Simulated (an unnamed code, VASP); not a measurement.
Cu in VASP and in the unnamed code

Contents of INCAR:

```
SYSTEM = Cu
PREC     = Accurate       ! precision mode
ENCUT    = 520            ! plane-wave cutoff, eV
EDIFF    = 1E-6           ! SCF threshold, eV
ISMEAR   = 0              ! smearing method
SIGMA    = 0.1            ! smearing width, eV
LREAL    = .False.        ! projectors in reciprocal space
LASPH    = .True.         ! aspherical terms in the spheres
NELM     = 100            ! most SCF steps
ALGO     = Fast           ! electronic algorithm
ISIF     = 2              ! what is computed and relaxed
LWAVE    = .False.        ! write WAVECAR
LCHARG   = .False.        ! write CHGCAR
GGA      = PS             ! functional
NBANDS   = 18             ! bands
```

The input KPOINTS:

```
Automatic mesh
0
Gamma
  18 18 20
  0 0 0
```

The input POSCAR:

```
Cu
1.0
    2.8901834593      0.0000000000      0.0000000000
    0.0000000000      2.8901834593      0.0000000000
    0.0000000000      0.0000000000      2.7744146861
Cu
2
Direct
    0.0000000000      0.0000000000      0.0000000000
    0.5000000000      0.5000000000      0.5000000000
```

Input for the unnamed code:

```yaml
crystal:
  lattice:
    - [2.8901834593, 0.0, 0.0]
    - [0.0, 2.8901834593, 0.0]
    - [0.0, 0.0, 2.7744146861]
  atoms:
    - { symbol: Cu, position: [0.0, 0.0, 0.0] }
    - { symbol: Cu, position: [0.5, 0.5, 0.5] }
basis:
  ecutwfc: 420
kpoints:
  mp_grid: { grid: [18, 18, 20] }
hamiltonian:
  xc: pbesol
scf:
  occupations: { method: gaussian, width: 0.1 }
output:
  forces: true
  stress: true
  eigenvalues: true
```

Change from the starting cell: strain along c alone, the other axes held, atoms relaxed: +2.0 %.

Alike in both runs: task single point; functional PBEsol; k mesh 18 × 18 × 20; occupations gaussian, width 0.1 eV; no spin polarisation.

```csv
,VASP,unnamed code
version,VASP 6.6.1,unnamed code
potentials or method,"VASP PAW PBE potentials, release 64 (Cu)","scalar-relativistic, plane waves, PAW"
plane-wave cutoff (eV),520,420
valence electrons in the cell,22,38
```

The unnamed code gave:

| Property | Result |
| --- | --- |
| gap on the k mesh at the Fermi level (eV) | none |
| pressure (GPa) | -3.2 |
| traceless stress, the component that is largest in VASP (GPa) | -0.36 |

Task: Estimate VASP's values.

Result: gap on the k mesh at the Fermi level (eV): none; pressure (GPa): -1.8; traceless stress, the component that is largest in VASP (GPa): -0.34.

VASP's potentials were made for PBE, not for PBEsol. A gap of «none» marks a metal or a gap that the smearing closes. VASP's potentials hold 22 valence electrons a cell and the unnamed code's 38, so a difference there can come from the potentials and not from the codes.

Time and hardware:

- unnamed code: 14 s of wall time on 1 thread of an Arm Neoverse V1, started by `dft run input.yaml --threads 1 --pin off --max-ram 2560MiB --backend cpu --events-out ev --progress --plain --runs-dir out`.

Each time is that of a single run on a host shared with other jobs, which can slow it. A run may also have computed things that aren't shown. The unnamed code was a development build. These times show the scale of the cost.
